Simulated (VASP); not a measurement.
# MoW3 in VASP: further runs

MoW3 is run at these levels: PBE; tasks: single point.

All numbers are computed with VASP 6.6.1; they aren't measurements. Logs are shortened: lines on timing, memory, paths and dates and some standing lists are left out, and cuts for length are marked.

## 1. The cell of the first run

The structure is cubic, space group Fm-3m (No. 225). The conventional cell has a = 6.354 Å, b = 6.354 Å, c = 6.354 Å, α = 90.00°, β = 90.00°, γ = 90.00°. Mo (site symmetry m-3m) has 14 W at 2.75 to 3.18 Å within 3.6 Å. Within 3.6 Å of W (site symmetry m-3m) lie 8 W at 2.75 Å and 6 Mo at 3.18 Å. Within 3.6 Å of W (site symmetry -43m) lie 4 Mo at 2.75 Å and 10 W at 2.75 to 3.18 Å.

## 2. Single point, PBE

INCAR reads:

```
SYSTEM = MoW3
PREC = Accurate
ENCUT = 500
EDIFF = 1E-6
ISMEAR = 0
SIGMA = 0.2
LREAL = .False.
LASPH = .True.
NELM = 120
ALGO = Normal
ISIF = 2
LWAVE = .False.
LCHARG = .False.
GGA = PE
NBANDS = 36
GGA_COMPAT = .False.
```

KPOINTS reads:

```
regular mesh
0
Gamma
  5 5 5
  0 0 0
```

POSCAR reads:

```
MoW3
1.0
    0.0000000000      3.1771640083      3.1771640083
    3.1771640083      0.0000000000      3.1771640083
    3.1771640083      3.1771640083      0.0000000000
Mo W
1 3
Direct
    0.0000000000      0.0000000000      0.0000000000
    0.5000000000      0.5000000000      0.5000000000
    0.2500000000      0.2500000000      0.2500000000
    0.7500000000      0.7500000000      0.7500000000
```

Potentials or basis: VASP PAW PBE potentials, release 64 (Mo_sv, W_sv).

Command:

```bash
$ cat potpaw_PBE.64/Mo_sv/POTCAR potpaw_PBE.64/W_sv/POTCAR > POTCAR
$ mpirun -np 1 vasp_std > vasp.out
```

OUTCAR:

```text
SYSTEM = MoW3
   PREC = Accurate
   ENCUT = 500
   EDIFF = 1E-6
   ISMEAR = 0
   LREAL = .False.
   LASPH = .True.
   NELM = 120
   ISIF = 2
   GGA = PE

 ion  position               nearest neighbor table
   1  0.000  0.000  0.000-   4 2.75   4 2.75   4 2.75   3 2.75   4 2.75   3 2.75   3 2.75   3 2.75
                             2 3.18   2 3.18   2 3.18   2 3.18   2 3.18   2 3.18
   2  0.500  0.500  0.500-   3 2.75   3 2.75   3 2.75   3 2.75   4 2.75   4 2.75   4 2.75   4 2.75
                             1 3.18   1 3.18   1 3.18   1 3.18   1 3.18   1 3.18
   3  0.250  0.250  0.250-   1 2.75   1 2.75   1 2.75   1 2.75   2 2.75   2 2.75   2 2.75   2 2.75
                             4 3.18   4 3.18   4 3.18   4 3.18   4 3.18   4 3.18
   4  0.750  0.750  0.750-   2 2.75   2 2.75   2 2.75   1 2.75   2 2.75   1 2.75   1 2.75   1 2.75
                             3 3.18   3 3.18   3 3.18   3 3.18   3 3.18   3 3.18

  LATTYP: Found a face centered cubic cell.
 ALAT       =     6.3543280166

  Lattice vectors:

 A1 = (   0.0000000000,   3.1771640083,   3.1771640083)
 A2 = (   3.1771640083,   0.0000000000,   3.1771640083)
 A3 = (   3.1771640083,   3.1771640083,   0.0000000000)

Analysis of symmetry for initial positions (statically):
=====================================================================
 Subroutine PRICEL returns:
 Original cell was already a primitive cell.

 Routine SETGRP: Setting up the symmetry group for a
 face centered cubic supercell.

 Subroutine GETGRP returns: Found 48 space group operations
 (whereof 48 operations were pure point group operations)
 out of a pool of 48 trial point group operations.

The static configuration has the point symmetry O_h .

Analysis of symmetry for dynamics (positions and initial velocities):
=====================================================================
 Subroutine PRICEL returns:
 Original cell was already a primitive cell.

 Routine SETGRP: Setting up the symmetry group for a
 face centered cubic supercell.

 Subroutine GETGRP returns: Found 48 space group operations
 (whereof 48 operations were pure point group operations)
 out of a pool of 48 trial point group operations.

The dynamic configuration has the point symmetry O_h .

 Subroutine INISYM returns: Found 48 space group operations
 (whereof 48 operations are pure point group operations),
 and found     1 'primitive' translations

----------------------------------------------------------------------------------------

                                     Primitive cell

  volume of cell :      64.1429

  direct lattice vectors                    reciprocal lattice vectors
     0.000000000  3.177164008  3.177164008    -0.157373053  0.157373053  0.157373053
     3.177164008  0.000000000  3.177164008     0.157373053 -0.157373053  0.157373053
     3.177164008  3.177164008  0.000000000     0.157373053  0.157373053 -0.157373053

  length of vectors
     4.493188430  4.493188430  4.493188430     0.272578124  0.272578124  0.272578124

  position of ions in fractional coordinates (direct lattice)
     0.000000000  0.000000000  0.000000000
     0.500000000  0.500000000  0.500000000
     0.250000000  0.250000000  0.250000000
     0.750000000  0.750000000  0.750000000

  ion indices of the primitive-cell ions
   primitive index   ion index
                 1           1
                 2           2
                 3           3
                 4           4

----------------------------------------------------------------------------------------

 KPOINTS: regular mesh

Automatic generation of k-mesh.
 Grid dimensions read from file:
 generate k-points for:    5    5    5

 Generating k-lattice:

  Cartesian coordinates                     Fractional coordinates (reciprocal lattice)
    -0.031474611  0.031474611  0.031474611     0.200000000  0.000000000  0.000000000
     0.031474611 -0.031474611  0.031474611     0.000000000  0.200000000  0.000000000
     0.031474611  0.031474611 -0.031474611     0.000000000  0.000000000  0.200000000

  Length of vectors
     0.054515625  0.054515625  0.054515625

  Shift w.r.t. Gamma in fractional coordinates (k-lattice)
     0.000000000  0.000000000  0.000000000

 Subroutine IBZKPT returns following result:
 ===========================================

 Found     10 irreducible k-points:

 Following reciprocal coordinates:
            Coordinates               Weight
  0.000000  0.000000  0.000000      1.000000
  0.200000  0.000000  0.000000      8.000000
  0.400000  0.000000  0.000000      8.000000
  0.200000  0.200000  0.000000      6.000000
  0.400000  0.200000  0.000000     24.000000
 -0.400000  0.200000  0.000000     24.000000
 -0.200000  0.200000  0.000000     12.000000
  0.400000  0.400000  0.000000      6.000000
 -0.400000  0.400000  0.000000     12.000000
 -0.400000  0.400000  0.200000     24.000000
   k-points           NKPTS =     10   k-points in BZ     NKDIM =     10   number of bands    NBANDS=     36
   number of dos      NEDOS =    301   number of ions     NIONS =      4
   total plane-waves  NPLWV =  46656
   dimension x,y,z NGX =    36 NGY =   36 NGZ =   36
   dimension x,y,z NGXF=    72 NGYF=   72 NGZF=   72
   ions per type =               1   3
   NGX,Y,Z   is equivalent  to a cutoff of  13.32, 13.32, 13.32 a.u.
   NGXF,Y,Z  is equivalent  to a cutoff of  26.64, 26.64, 26.64 a.u.
 SYSTEM =  MoW3
   PREC   = accura    normal or accurate (medium, high low for compatibility)
   ISTART =      0    job   : 0-new  1-cont  2-samecut
   ICHARG =      2    charge: 1-file 2-atom 10-const
   ISPIN  =      1    spin polarized calculation?
   LNONCOLLINEAR =      F non collinear calculations
   LSORBIT =      F    spin-orbit coupling
   LASPH  =      T    aspherical Exc in radial PAW
   ENCUT  =  500.0 eV  36.75 Ry    6.06 a.u.   8.19  8.19  8.19*2*pi/ulx,y,z
   NELM   =    120;   NELMIN=  2; NELMDL= -5     # of ELM steps
   EDIFF  = 0.1E-05   stopping-criterion for ELM
   LREAL  =      F    real-space projection
   EDIFFG = 0.1E-04   stopping-criterion for IOM
   NSW    =      0    number of steps for IOM
   IBRION =     -1    ionic relax: 0-MD 1-quasi-New 2-CG
   NFREE  =      0    steps in history (QN), initial steepest desc. (CG)
   ISIF   =      2    stress and relaxation
   ISYM   =      2    0-nonsym 1-usesym 2-fastsym
   POTIM  = 0.5000    time-step for ionic-motion
   TEBEG  =    0.0;   TEEND  =   0.0 temperature during run
   PSTRESS=    0.0 pullay stress
   NELECT =      56.0000    total number of electrons
   NUPDOWN=      -1.0000    fix difference up-down
   EMIN   =  10.00;   EMAX   =-10.00  energy-range for DOS
   EFERMI =   0.00;   METHOD = LEGACY
   ISMEAR =     0;   SIGMA  =   0.20  broadening in eV -4-tet -1-fermi 0-gaus
   EFERMI_NEDOS =   21; number of points for ismear=-14 and -15
   IALGO  =     38    algorithm
   IMIX   =      4    mixing-type and parameters
     AMIX     =   0.40;   BMIX     =  1.00
     AMIX_MAG =   1.60;   BMIX_MAG =  1.00
  volume/ion in A,a.u.               =      16.04       108.21
  Fermi-wavevector in a.u.,A,eV,Ry     =   1.564664  2.956787 33.309440  2.448175
  Thomas-Fermi vector in A             =   2.667255
   LORBIT       =      0    0 simple, 1 ext, 2 COOP (PROOUT), +10 PAW based schemes
   GGA     = PE    functional components
   LHFCALC =     F    Hartree Fock is set to
   AEXX    =    0.0000 exact exchange contribution
   IVDW    =     0    specifies the selected vdW correction
   LEPSILON=     F    determine dielectric tensor
   LRPA    =     F    only Hartree local field effects (RPA)
 non-spin polarized calculation
 Gauss-broadening in eV      SIGMA  =   0.20
  energy-cutoff  :      500.00
  volume of cell :       64.14
 maximum number of plane-waves:      1642
 NGX is ok and might be reduce to    36
   NGX = 17   NGY = 17   NGZ = 17

 number of electron      56.0000007 magnetization

 Free energy of the ion-electron system (eV)
  ---------------------------------------------------
  ext. energy  EPLUGINS =         0.00000000
  ---------------------------------------------------
  free energy    TOTEN  =       -49.85446565 eV

  energy without entropy =      -49.81539063  energy(sigma->0) =      -49.83492814

 E-fermi :  11.5890     XC(G=0): -13.4948

 val. band max:       11.5534705513   @ k =  -0.4000   0.4000   0.0000
 cond. band min:      11.6705504997   @ k =   0.4000   0.4000   0.0000
 fundamental gap:      0.1170799484
 Fermi energy:        11.5889861293

 k-point     1 :       0.0000    0.0000    0.0000
  band No.  band energies     occupation
      1     -62.6674      2.00000
      2     -62.6115      2.00000
      3     -62.4355      2.00000
      4     -49.5588      2.00000
      5     -27.0411      2.00000
      6     -27.0411      2.00000
[... 28 lines left out ...]
     35      16.2433      0.00000
     36      16.2433      0.00000

 k-point     2 :       0.2000    0.0000    0.0000
  band No.  band energies     occupation
      1     -62.6581      2.00000
      2     -62.6138      2.00000
      3     -62.4424      2.00000
      4     -49.5593      2.00000
      5     -27.1085      2.00000
      6     -27.0900      2.00000
[... 28 lines left out ...]
     35      14.4910      0.00000
     36      15.5144      0.00000

 k-point     3 :       0.4000    0.0000    0.0000
  band No.  band energies     occupation
      1     -62.6389      2.00000
      2     -62.6208      2.00000
      3     -62.4549      2.00000
      4     -49.5602      2.00000
      5     -27.1421      2.00000
      6     -27.1421      2.00000
[... 28 lines left out ...]
     35      13.9934      0.00000
     36      14.5689      0.00000
[... 196 lines left out ...]
 k-point     9 :      -0.4000    0.4000    0.0000
  band No.  band energies     occupation
      1     -62.6267      2.00000
      2     -62.6218      2.00000
      3     -62.4662      2.00000
      4     -49.5608      2.00000
      5     -27.2880      2.00000
      6     -27.2563      2.00000
[... 28 lines left out ...]
     35      14.1923      0.00000
     36      15.1588      0.00000

 k-point    10 :      -0.4000    0.4000    0.2000
  band No.  band energies     occupation
      1     -62.6285      2.00000
      2     -62.6219      2.00000
      3     -62.4641      2.00000
      4     -49.5607      2.00000
      5     -27.2655      2.00000
      6     -27.1741      2.00000
[... 28 lines left out ...]
     35      14.6993      0.00000
     36      14.8352      0.00000

------------------------ aborting loop because EDIFF is reached ----------------------------------------

  FORCE on cell =-STRESS in cart. coord.  units (eV):
  Direction    XX          YY          ZZ          XY          YZ          ZX
  --------------------------------------------------------------------------------------
  -------------------------------------------------------------------------------------
  Total        0.2273890      0.2273890      0.2273890      0.0000000      0.0000000      0.0000000
  in kB        5.6797757      5.6797757      5.6797757      0.0000000      0.0000000      0.0000000
  external PRESSURE =       5.6797757 kB  Pullay stress =       0.0000000 kB

 VOLUME and BASIS-vectors are now :
 -----------------------------------------------------------------------------
  energy-cutoff  :      500.00
  volume of cell :       64.14
      direct lattice vectors                 reciprocal lattice vectors
     0.000000000  3.177164008  3.177164008    -0.157373053  0.157373053  0.157373053
     3.177164008  0.000000000  3.177164008     0.157373053 -0.157373053  0.157373053
     3.177164008  3.177164008  0.000000000     0.157373053  0.157373053 -0.157373053

 POSITION                                       TOTAL-FORCE (eV/Angst)
 -----------------------------------------------------------------------------------
      0.00000      0.00000      0.00000        -0.000000      0.000000     -0.000000
      3.17716      3.17716      3.17716        -0.000000      0.000000     -0.000000
      1.58858      1.58858      1.58858         0.000000      0.000000      0.000000
      4.76575      4.76575      4.76575        -0.000000     -0.000000     -0.000000
 -----------------------------------------------------------------------------------
    total drift:                                0.000000      0.000000      0.000000

  FREE ENERGIE OF THE ION-ELECTRON SYSTEM (eV)
  ---------------------------------------------------
  free  energy   TOTEN  =       -49.8544656486 eV

  energy  without entropy=      -49.8153906310  energy(sigma->0) =      -49.83492814
```

Run time: 21 s. Hardware: 1 thread of Intel Xeon (Emerald Rapids), shared host; peak memory 0.21 GiB.

Results:

| Quantity | Value |
| --- | --- |
| Free energy | -49.8545 eV |
| Pressure | 0.6 GPa |
| Band gap on the k mesh | zero (bands 28 and 29 overlap by 0.40 eV) |

Caveat: spin-orbit coupling is left out, which moves the levels of the heavy elements.

## 3. Single point, PBE (17.65 Å³/atom)

This run uses another cell than the first one, of 17.65 Å³/atom.

Edit INCAR of step 2 so:

```diff
@@ -5,3 +5,3 @@
 ISMEAR = 0
-SIGMA = 0.2
+SIGMA = 0.1
 LREAL = .False.
```

KPOINTS reads:

```
Automatic mesh
0
Gamma
  10 10 10
  0 0 0
```

POSCAR reads:

```
MoW3
1.0
    0.0000000000      3.2805917756      3.2805917756
    3.2805917756      0.0000000000      3.2805917756
    3.2805917756      3.2805917756      0.0000000000
Mo W
1 3
Direct
    0.0000000000      0.0000000000      0.0000000000
    0.7500000000      0.7500000000      0.7500000000
    0.5000000000      0.5000000000      0.5000000000
    0.2500000000      0.2500000000      0.2500000000
```

Potentials or basis: VASP PAW PBE potentials, release 64 (Mo_sv, W_sv).

Command:

```bash
$ cat potpaw_PBE.64/Mo_sv/POTCAR potpaw_PBE.64/W_sv/POTCAR > POTCAR
$ mpirun -np 1 vasp_std > vasp.out
```

It took 1.9 min on 1 thread of Intel Xeon (Emerald Rapids), shared host; peak memory 0.26 GiB.

It converged, with:

* Free energy: -49.3444 eV
* Pressure: -22.6 GPa
* Band gap on the k mesh: zero (bands 28 and 29 overlap by 0.51 eV)

Levels at points of the mesh, in eV from the Fermi level:
| k point | band 26 | band 27 | band 28 | band 29 | band 30 | band 31 |
| --- | --- | --- | --- | --- | --- | --- |
| (0.00, 0.00, 0.00) | -1.09 | -1.09 | -1.09 | 1.73 | 1.73 | 2.56 |
| (0.50, 0.00, 0.00) | -2.52 | -2.48 | -2.48 | 1.67 | 1.67 | 2.08 |
| (0.50, 0.50, 0.00) | -0.56 | -0.42 | -0.42 | 0.59 | 0.59 | 0.92 |

Caveat: the cell stands under tension; spin-orbit coupling is left out, which moves the levels of the heavy elements.

## 4. Single point, PBE (16.53 Å³/atom)

This run uses another cell than the first one, of 16.53 Å³/atom.

INCAR reads:

```
SYSTEM = MoW3
  ALGO = Normal
  EDIFF = 1E-6
  ENCUT = 500
  GGA = PE
  GGA_COMPAT = .False.
  ISIF = 2
  ISMEAR = 0
  LASPH = .True.
  LCHARG = .False.
  LREAL = .False.
  LWAVE = .False.
  NBANDS = 36
  NELM = 120
  PREC = Accurate
  SIGMA = 0.1
```

KPOINTS reads:

```
k-points
0
Gamma
  10 10 10
  0 0 0
```

POSCAR reads:

```
MoW3
1.0
    0.0000000000      3.2094728410      3.2094728410
    3.2094728410      0.0000000000      3.2094728410
    3.2094728410      3.2094728410      0.0000000000
Mo W
1 3
Direct
    0.0000000000      0.0000000000      0.0000000000
    0.7500000000      0.7500000000      0.7500000000
    0.5000000000      0.5000000000      0.5000000000
    0.2500000000      0.2500000000      0.2500000000
```

Potentials or basis: VASP PAW PBE potentials, release 64 (Mo_sv, W_sv).

Command:

```bash
$ cat potpaw_PBE.64/Mo_sv/POTCAR potpaw_PBE.64/W_sv/POTCAR > POTCAR
$ mpirun -np 1 vasp_std > vasp.out
```

OUTCAR:

```text
SYSTEM = MoW3
   EDIFF = 1E-6
   ENCUT = 500
   GGA = PE
   ISIF = 2
   ISMEAR = 0
   LASPH = .True.
   LREAL = .False.
   NELM = 120
   PREC = Accurate

 ion  position               nearest neighbor table
   1  0.000  0.000  0.000-   2 2.78   2 2.78   2 2.78   2 2.78   4 2.78   4 2.78   4 2.78   4 2.78
                             3 3.21   3 3.21   3 3.21   3 3.21   3 3.21   3 3.21
   2  0.750  0.750  0.750-   3 2.78   3 2.78   3 2.78   1 2.78   3 2.78   1 2.78   1 2.78   1 2.78
                             4 3.21   4 3.21   4 3.21   4 3.21   4 3.21   4 3.21
[... 1142 lines left out ...]
  --------------------------------------------------------------------------------------
  -------------------------------------------------------------------------------------
  Total       -3.2043309     -3.2043309     -3.2043309     -0.0000000     -0.0000000      0.0000000
  in kB      -77.6455961    -77.6455961    -77.6455961     -0.0000000     -0.0000000      0.0000000
  external PRESSURE =     -77.6455961 kB  Pullay stress =       0.0000000 kB

 VOLUME and BASIS-vectors are now :
 -----------------------------------------------------------------------------
  energy-cutoff  :      500.00
  volume of cell :       66.12
      direct lattice vectors                 reciprocal lattice vectors
     0.000000000  3.209472841  3.209472841    -0.155788824  0.155788824  0.155788824
     3.209472841  0.000000000  3.209472841     0.155788824 -0.155788824  0.155788824
     3.209472841  3.209472841  0.000000000     0.155788824  0.155788824 -0.155788824

 POSITION                                       TOTAL-FORCE (eV/Angst)
 -----------------------------------------------------------------------------------
      0.00000      0.00000      0.00000        -0.000000     -0.000000     -0.000000
      4.81421      4.81421      4.81421         0.000000      0.000000      0.000000
      3.20947      3.20947      3.20947        -0.000000     -0.000000     -0.000000
      1.60474      1.60474      1.60474        -0.000000     -0.000000     -0.000000
 -----------------------------------------------------------------------------------
    total drift:                                0.000000      0.000000      0.000000

  FREE ENERGIE OF THE ION-ELECTRON SYSTEM (eV)
  ---------------------------------------------------
  free  energy   TOTEN  =       -49.7801416772 eV

  energy  without entropy=      -49.7725242157  energy(sigma->0) =      -49.77633295
```

Wall time 78 s (1 thread of Intel Xeon 8481C, shared host); peak memory 0.26 GiB.

What came out:

* Free energy: -49.7801 eV
* Pressure: -7.8 GPa
* Band gap on the k mesh: zero (bands 28 and 29 overlap by 0.60 eV)

Caveat: the cell stands under tension; spin-orbit coupling is left out, which moves the levels of the heavy elements.

## 5. Single point, PBE

INCAR reads:

```
SYSTEM = MoW3
  PREC = Accurate
  ENCUT = 500
  EDIFF = 1E-6
  ISMEAR = 0
  SIGMA = 0.2
  LREAL = .False.
  LASPH = .True.
  NELM = 120
  ALGO = Normal
  ISIF = 2
  LWAVE = .False.
  LCHARG = .True.
  GGA = PE
  LELF = .True.
  LVHAR = .True.
  NBANDS = 36
  GGA_COMPAT = .False.
```

KPOINTS reads:

```
Automatic mesh
0
Gamma
  5 5 5
  0 0 0
```

POSCAR reads:

```
MoW3
1.0
    2.2469723263      1.2972900775      3.6683092860
   -2.2469723263      1.2972900775      3.6683092860
    0.0000000000     -2.5945801549      3.6683092860
Mo W
1 3
Direct
    0.5000000000      0.5000000000      0.5000000000
    0.0000000000      0.0000000000      0.0000000000
    0.7499897165      0.7499897165      0.7499897165
    0.2500102835      0.2500102835      0.2500102835
```

Command:

```bash
$ cat potpaw_PBE.64/Mo_sv/POTCAR potpaw_PBE.64/W_sv/POTCAR > POTCAR
$ mpirun -np 1 vasp_std > vasp.out
```

It took 38 s on 1 thread of Intel Xeon (Emerald Rapids), shared host; peak memory 0.22 GiB.

The run converged. Its results:

```
Free energy            : -49.8545 eV
Pressure               : 0.5 GPa
Band gap on the k mesh : zero (bands 28 and 29 overlap by 0.40 eV)
```

Forces in eV/Å, atoms in the order of the input:
```
Mo   0.000  0.000  0.000
W    0.000  0.000  0.000
W    0.000  0.000  0.002
W    0.000  0.000 -0.002
```

Stress tensor (GPa, compression positive):
```
0.47 0.00 0.00
0.00 0.47 0.00
0.00 0.00 0.55
```

Levels at points of the mesh, in eV from the Fermi level:
| k point | band 25 | band 26 | band 27 | band 28 | band 29 | band 30 | band 31 | band 32 |
| --- | --- | --- | --- | --- | --- | --- | --- | --- |
| (0.00, 0.00, 0.00) | -2.88 | -1.33 | -1.32 | -1.32 | 1.86 | 1.86 | 2.85 | 2.85 |

Caveat: spin-orbit coupling is left out, which moves the levels of the heavy elements.

(Part 1 of 2 ends here.)

The gap in the log of VASP goes by the Fermi energy; the results here count the filled bands.